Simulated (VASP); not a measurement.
PtSe2: single point with PBE

PtSe2:

```
CELL_PARAMETERS angstrom
3.72865 0.00000 0.00000
-1.86433 3.22911 0.00000
0.00000 0.00000 5.27716
ATOMIC_POSITIONS crystal
Pt 0.00000 0.00000 0.00000
Se 0.33333 0.66667 0.24622
Se 0.66667 0.33333 0.75378
```

```json
{"Program": "VASP 6.6.1", "Task": "single point", "Functional": "PBE", "Potentials or basis": "VASP PAW PBE potentials, release 64 (Pt, Se)", "Cutoff": "500 eV", "k mesh": "6 × 6 × 4", "Occupations": "fermi-dirac, width 0.02 eV", "Spin": "no spin polarisation", "Dipole correction": "no", "Further INCAR settings": "ALGO = Normal; EDIFF = 1e-06; NBANDS = 18"}
```

* Pressure: 3.8 GPa
* Largest force: 0.172 eV/Å
* Band gap on the k mesh: zero (bands 11 and 12 overlap by 0.15 eV)

Forces on the atoms (eV/Å):
```
Pt   0.000  0.000  0.000
Se   0.000  0.000  0.172
Se   0.000  0.000 -0.172
```

Stress tensor (GPa, compression positive):
```
4.36 0.00 0.00
0.00 4.36 0.00
0.00 0.00 2.57
```

Levels at points of the mesh, in eV from the Fermi level:
| k point | band 9 | band 10 | band 11 | band 12 | band 13 | band 14 |
| --- | --- | --- | --- | --- | --- | --- |
| (0.00, 0.00, 0.00) | -1.02 | -1.02 | 0.18 | 1.52 | 1.52 | 3.84 |
| (0.50, 0.00, 0.00) | -3.32 | -3.28 | -2.94 | 0.70 | 2.15 | 4.61 |
| (0.00, 0.00, 0.50) | -1.80 | -1.35 | -1.35 | 2.16 | 2.16 | 4.75 |
| (0.50, 0.00, 0.50) | -3.13 | -2.74 | -1.52 | 1.07 | 1.48 | 4.23 |

It took 14 s on 1 thread of Intel Xeon 8481C (shared host), peak memory 0.19 GiB.

Caveat: the cell stands under pressure; spin-orbit coupling is left out, which moves the levels of the heavy elements.
